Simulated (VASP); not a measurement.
Wanted: the native input for a VASP 6.6.1 run.

* Task: relaxation of cell and atoms
* Functional: PBE
* Potentials or basis: VASP PAW PBE potentials, release 64 (Cl)
* Cutoff: 500 eV
* k mesh: 15 × 15 × 15
* Occupations: fermi-dirac, width 0.1 eV
* Spin: no spin polarisation
* Dipole correction: no
* Further INCAR settings: ALGO = Normal; EDIFF = 1e-07; IBRION = 2; EDIFFG = -0.005; NSW = 60; ISIF = 3

The structure of Cl lies in POSCAR:

```
Cl
1.0
    0.0000000000      2.2239800906      2.2239800906
    2.2239800906      0.0000000000      2.2239800906
    2.2239800906      2.2239800906      0.0000000000
Cl
1
Direct
    0.0000000000      0.0000000000      0.0000000000
```

One way to write it, as run:

INCAR

```
SYSTEM = Cl
PREC = Accurate ; ENCUT = 500
EDIFF = 1E-7 ; ISMEAR = -1
SIGMA = 0.1 ; LREAL = .FALSE.
LASPH = .TRUE. ; NELM = 120
ALGO = Normal ; ISIF = 3
LWAVE = .FALSE. ; LCHARG = .FALSE.
GGA = PE ; IBRION = 2
NSW = 60 ; EDIFFG = -0.005
GGA_COMPAT = .FALSE. ; NELMIN = 4
```

KPOINTS

```
Automatic mesh
0
G
  15 15 15
  0 0 0
```

Potentials or basis: VASP PAW PBE potentials, release 64 (Cl).

The run is started by

```console
$ cat potpaw_PBE.64/Cl/POTCAR > POTCAR
$ mpirun -np 1 vasp_std > vasp.out
```

It gave:

| Property | Result |
| --- | --- |
| Relaxed volume | 21.40 Å³/atom |
| Relaxed cell | a = 3.116 Å, b = 3.116 Å, c = 3.116 Å, α = 60.00°, β = 60.00°, γ = 60.00° |
| Space group after relaxing (to 0.1 Å) | Fm-3m (No. 225) |
| Energy gained by relaxing | 1.5 meV/atom |
| Ionic steps | 3 |
| Pressure after relaxing | 0.0 GPa |
| Band gap on the k mesh | zero (an odd number of electrons rules out a gap without spin polarisation) |

Caveat: an odd number of electrons without spin polarisation forces a metal; a magnetic or distorted state may lie lower.

It took 22 s on 1 thread of Intel Xeon 8481C, with other jobs on the host, peak memory 0.14 GiB.
